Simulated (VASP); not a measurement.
# Rh (P6_3/mmc) in VASP: notebook

Runs on Rh. Level: r2SCAN. Tasks: single point.

Program: VASP 6.6.1. These are calculated values, not measurements. Logs are shortened: lines on timing, memory, paths and dates and some standing lists are left out, and cuts for length are marked.

**1. The cell of the first run**

Symmetry: P6_3/mmc, No. 194, hexagonal system. The conventional cell has a = 2.731 Å, b = 2.731 Å, c = 4.428 Å, α = 90.00°, β = 90.00°, γ = 120.00°. Rh (site symmetry -6m2) has 12 Rh at 2.72 to 2.73 Å within 3.6 Å.

This isn't the form of Rh at room conditions, which is fcc.

**2. Single point, r2SCAN**

Contents of POSCAR:

```
Rh
1.0
    2.7309790400      0.0000000000      0.0000000000
   -1.3654895200      2.3650972300      0.0000000000
    0.0000000000      0.0000000000      4.4284890000
Rh
2
Direct
    0.6666666667      0.3333333333      0.7500000000
    0.3333333333      0.6666666667      0.2500000000
```

Contents of INCAR.step1:

```
PREC = Accurate
ENCUT = 550
ISMEAR = 1
SIGMA = 0.15
LREAL = False
LASPH = True
NELM = 120
NBANDS = 22
GGA = PE
ALGO = Normal
EDIFF = 1E-5
LWAVE = True
LCHARG = False
GGA_COMPAT = False
```

Contents of INCAR.step2:

```
PREC = Accurate
ENCUT = 550
EDIFF = 1E-6
ISMEAR = 1
SIGMA = 0.15
LREAL = False
LASPH = True
NELM = 120
ALGO = Normal
ISIF = 2
LWAVE = False
LCHARG = False
METAGGA = R2SCAN
LMIXTAU = True
NBANDS = 22
ISTART = 1
GGA_COMPAT = False
```

Contents of KPOINTS:

```
Automatic mesh
0
Gamma
  3 3 2
```

Potentials or basis: VASP PAW PBE potentials, release 64 (Rh_pv).

Launch:

```
cat potpaw_PBE.64/Rh_pv/POTCAR > POTCAR
cp INCAR.step1 INCAR
mpirun -np 1 vasp_std > vasp.out
cp INCAR.step2 INCAR
mpirun -np 1 vasp_std > vasp.out
```

OUTCAR:

```text
PREC = Accurate
   ENCUT = 550
   EDIFF = 1E-6
   ISMEAR = 1
   LREAL = False
   LASPH = True
   NELM = 120
   ISIF = 2
   METAGGA = R2SCAN
   ISTART = 1

 ion  position               nearest neighbor table
   1  0.667  0.333  0.750-   2 2.72   2 2.72   2 2.72   2 2.72   2 2.72   2 2.72
   2  0.333  0.667  0.250-   1 2.72   1 2.72   1 2.72   1 2.72   1 2.72   1 2.72

  LATTYP: Found a hexagonal cell.
 ALAT       =     2.7309790400
 C/A-ratio  =     1.6215756090

  Lattice vectors:

 A1 = (   2.7309790400,   0.0000000000,   0.0000000000)
 A2 = (  -1.3654895200,   2.3650972300,   0.0000000000)
 A3 = (   0.0000000000,   0.0000000000,   4.4284890000)

Analysis of symmetry for initial positions (statically):
=====================================================================
 Subroutine PRICEL returns:
 Original cell was already a primitive cell.

 Routine SETGRP: Setting up the symmetry group for a
 hexagonal supercell.

 Subroutine GETGRP returns: Found 24 space group operations
 (whereof 12 operations were pure point group operations)
 out of a pool of 24 trial point group operations.

The static configuration has the point symmetry D_3d.
 The point group associated with its full space group is D_6h.

Analysis of symmetry for dynamics (positions and initial velocities):
=====================================================================
 Subroutine PRICEL returns:
 Original cell was already a primitive cell.

 Routine SETGRP: Setting up the symmetry group for a
 hexagonal supercell.

 Subroutine GETGRP returns: Found 24 space group operations
 (whereof 12 operations were pure point group operations)
 out of a pool of 24 trial point group operations.

The dynamic configuration has the point symmetry D_3d.
 The point group associated with its full space group is D_6h.

 Subroutine INISYM returns: Found 24 space group operations
 (whereof 12 operations are pure point group operations),
 and found     1 'primitive' translations

----------------------------------------------------------------------------------------

                                     Primitive cell

  volume of cell :      28.6037

  direct lattice vectors                    reciprocal lattice vectors
     2.730979040  0.000000000  0.000000000     0.366169050  0.211407799  0.000000000
    -1.365489520  2.365097230  0.000000000     0.000000000  0.422815598  0.000000000
     0.000000000  0.000000000  4.428489000     0.000000000  0.000000000  0.225810655

  length of vectors
     2.730979040  2.730979044  4.428489000     0.422815599  0.422815598  0.225810655

  position of ions in fractional coordinates (direct lattice)
     0.666666667  0.333333333  0.750000000
     0.333333333  0.666666667  0.250000000

  ion indices of the primitive-cell ions
   primitive index   ion index
                 1           1
                 2           2

----------------------------------------------------------------------------------------

 KPOINTS: Automatic mesh

Automatic generation of k-mesh.
 Grid dimensions read from file:
 generate k-points for:    3    3    2

 Generating k-lattice:

  Cartesian coordinates                     Fractional coordinates (reciprocal lattice)
     0.122056350  0.070469266  0.000000000     0.333333333 -0.000000000  0.000000000
     0.000000000  0.140938533  0.000000000     0.000000000  0.333333333  0.000000000
     0.000000000  0.000000000  0.112905327     0.000000000  0.000000000  0.500000000

  Length of vectors
     0.140938533  0.140938533  0.112905327

  Shift w.r.t. Gamma in fractional coordinates (k-lattice)
     0.000000000  0.000000000  0.000000000

 Subroutine IBZKPT returns following result:
 ===========================================

 Found      6 irreducible k-points:

 Following reciprocal coordinates:
            Coordinates               Weight
  0.000000  0.000000  0.000000      1.000000
  0.333333  0.000000  0.000000      6.000000
  0.333333  0.333333  0.000000      2.000000
  0.000000  0.000000  0.500000      1.000000
  0.333333  0.000000  0.500000      6.000000
  0.333333  0.333333  0.500000      2.000000
   k-points           NKPTS =      6   k-points in BZ     NKDIM =      6   number of bands    NBANDS=     22
   number of dos      NEDOS =    301   number of ions     NIONS =      2
   total plane-waves  NPLWV =  20736
   dimension x,y,z NGX =    24 NGY =   24 NGZ =   36
   dimension x,y,z NGXF=    48 NGYF=   48 NGZF=   72
   ions per type =               2
   NGX,Y,Z   is equivalent  to a cutoff of  14.61, 14.61, 13.51 a.u.
   NGXF,Y,Z  is equivalent  to a cutoff of  29.22, 29.22, 27.03 a.u.
 SYSTEM =  unknown system
   PREC   = accura    normal or accurate (medium, high low for compatibility)
   ISTART =      1    job   : 0-new  1-cont  2-samecut
   ICHARG =      0    charge: 1-file 2-atom 10-const
   ISPIN  =      1    spin polarized calculation?
   LNONCOLLINEAR =      F non collinear calculations
   LSORBIT =      F    spin-orbit coupling
   LASPH  =      T    aspherical Exc in radial PAW
   ENCUT  =  550.0 eV  40.42 Ry    6.36 a.u.   5.22  5.22  8.47*2*pi/ulx,y,z
   NELM   =    120;   NELMIN=  2; NELMDL=  0     # of ELM steps
   EDIFF  = 0.1E-05   stopping-criterion for ELM
   LREAL  =      F    real-space projection
   EDIFFG = 0.1E-04   stopping-criterion for IOM
   NSW    =      0    number of steps for IOM
   IBRION =     -1    ionic relax: 0-MD 1-quasi-New 2-CG
   NFREE  =      0    steps in history (QN), initial steepest desc. (CG)
   ISIF   =      2    stress and relaxation
   ISYM   =      2    0-nonsym 1-usesym 2-fastsym
   POTIM  = 0.5000    time-step for ionic-motion
   TEBEG  =    0.0;   TEEND  =   0.0 temperature during run
   PSTRESS=    0.0 pullay stress
   NELECT =      30.0000    total number of electrons
   NUPDOWN=      -1.0000    fix difference up-down
   EMIN   =  10.00;   EMAX   =-10.00  energy-range for DOS
   EFERMI =   0.00;   METHOD = LEGACY
   ISMEAR =     1;   SIGMA  =   0.15  broadening in eV -4-tet -1-fermi 0-gaus
   EFERMI_NEDOS =   21; number of points for ismear=-14 and -15
   IALGO  =     38    algorithm
   IMIX   =      4    mixing-type and parameters
     AMIX     =   0.40;   BMIX     =  1.00
     AMIX_MAG =   1.60;   BMIX_MAG =  1.00
  volume/ion in A,a.u.               =      14.30        96.51
  Fermi-wavevector in a.u.,A,eV,Ry     =   1.663314  3.143208 37.642066  2.766614
  Thomas-Fermi vector in A             =   2.750053
   LORBIT       =      0    0 simple, 1 ext, 2 COOP (PROOUT), +10 PAW based schemes
   METAGGA = R2SCAN    functional components
   LHFCALC =     F    Hartree Fock is set to
   AEXX    =    0.0000 exact exchange contribution
   IVDW    =     0    specifies the selected vdW correction
   LEPSILON=     F    determine dielectric tensor
   LRPA    =     F    only Hartree local field effects (RPA)
 non-spin polarized calculation
 Methfessel and Paxton  Order N= 1 SIGMA  =   0.15
  energy-cutoff  :      550.00
  volume of cell :       28.60
 maximum number of plane-waves:       845
 NGX is ok and might be reduce to    24

 number of electron      29.9999999 magnetization

 Free energy of the ion-electron system (eV)
  ---------------------------------------------------
  ext. energy  EPLUGINS =         0.00000000
  ---------------------------------------------------
  free energy    TOTEN  =       -47.02403105 eV

  energy without entropy =      -47.01377039  energy(sigma->0) =      -47.02061083

 E-fermi :  11.0100     XC(G=0): -14.9275

 val. band max:       10.9910650049   @ k =   0.3333   0.3333   0.0000
 cond. band min:      11.0903067747   @ k =   0.3333   0.0000   0.5000
 fundamental gap:      0.0992417699
 Fermi energy:        11.0100148130

 k-point     1 :       0.0000    0.0000    0.0000
  band No.  band energies     occupation
      1     -37.5365      2.00000
      2     -36.8398      2.00000
      3     -36.7085      2.00000
      4     -36.7085      2.00000
      5     -36.6076      2.00000
      6     -36.6076      2.00000
[... 14 lines left out ...]
     21      28.3935      0.00000
     22      28.3949      0.00000

 k-point     2 :       0.3333    0.0000    0.0000
  band No.  band energies     occupation
      1     -37.3387      2.00000
      2     -37.0934      2.00000
      3     -36.9914      2.00000
      4     -36.9390      2.00000
      5     -36.8261      2.00000
      6     -36.6748      2.00000
[... 14 lines left out ...]
     21      26.6191      0.00000
     22      27.6022      0.00000

 k-point     3 :       0.3333    0.3333    0.0000
  band No.  band energies     occupation
      1     -37.1180      2.00000
      2     -37.1140      2.00000
      3     -37.1140      2.00000
      4     -37.0177      2.00000
      5     -37.0177      2.00000
      6     -36.9078      2.00000
[... 14 lines left out ...]
     21      25.7311      0.00000
     22      25.7311      0.00000

 k-point     4 :       0.0000    0.0000    0.5000
  band No.  band energies     occupation
      1     -37.1943      2.00000
      2     -37.1943      2.00000
      3     -36.6582      2.00000
      4     -36.6582      2.00000
      5     -36.6582      2.00000
      6     -36.6582      2.00000
[... 14 lines left out ...]
     21      28.3906      0.00000
     22      28.3906      0.00000

 k-point     5 :       0.3333    0.0000    0.5000
  band No.  band energies     occupation
      1     -37.2651      2.00000
      2     -37.2651      2.00000
      3     -36.9155      2.00000
      4     -36.9155      2.00000
      5     -36.7508      2.00000
      6     -36.7508      2.00000
[... 14 lines left out ...]
     21      27.9489      0.00000
     22      27.9489      0.00000

 k-point     6 :       0.3333    0.3333    0.5000
  band No.  band energies     occupation
      1     -37.2711      2.00000
      2     -37.2711      2.00000
      3     -37.0137      2.00000
      4     -37.0137      2.00000
      5     -36.8566      2.00000
      6     -36.8566      2.00000
[... 14 lines left out ...]
     21      21.6582      0.00000
     22      21.6582      0.00000

------------------------ aborting loop because EDIFF is reached ----------------------------------------

  FORCE on cell =-STRESS in cart. coord.  units (eV):
  Direction    XX          YY          ZZ          XY          YZ          ZX
  --------------------------------------------------------------------------------------
  -------------------------------------------------------------------------------------
  Total        2.9917572      2.9917572     -5.4947250      0.0000000      0.0000000      0.0000000
  in kB      167.5768364    167.5768370   -307.7751871      0.0000000      0.0000000      0.0000000
  external PRESSURE =       9.1261621 kB  Pullay stress =       0.0000000 kB

 VOLUME and BASIS-vectors are now :
 -----------------------------------------------------------------------------
  energy-cutoff  :      550.00
  volume of cell :       28.60
      direct lattice vectors                 reciprocal lattice vectors
     2.730979040  0.000000000  0.000000000     0.366169050  0.211407799  0.000000000
    -1.365489520  2.365097230  0.000000000     0.000000000  0.422815598  0.000000000
     0.000000000  0.000000000  4.428489000     0.000000000  0.000000000  0.225810655

 POSITION                                       TOTAL-FORCE (eV/Angst)
 -----------------------------------------------------------------------------------
      1.36549      0.78837      3.32137         0.000000     -0.000000      0.000000
     -0.00000      1.57673      1.10712        -0.000000      0.000000      0.000000
 -----------------------------------------------------------------------------------
    total drift:                               -0.000000      0.000000     -0.000000

  FREE ENERGIE OF THE ION-ELECTRON SYSTEM (eV)
  ---------------------------------------------------
  free  energy   TOTEN  =       -47.0240310487 eV

  energy  without entropy=      -47.0137703945  energy(sigma->0) =      -47.02061083
```

Run time: 34 s. Hardware: 1 thread of Intel Xeon 8259CL, shared host; peak memory 0.16 GiB.

Results:

```
Free energy            : -47.0240 eV
Pressure               : 0.9 GPa
Band gap on the k mesh : zero (bands 15 and 16 overlap by 0.57 eV)
```

Caveat: the k points lie up to 0.89 Å⁻¹ apart, too coarse for converged energies and pressures of a metal; the PAW data sets were made with another functional, which shifts forces and pressure a little.

[end of part 1 of 2]

The gap in the log of VASP goes by the Fermi energy; the results here count the filled bands.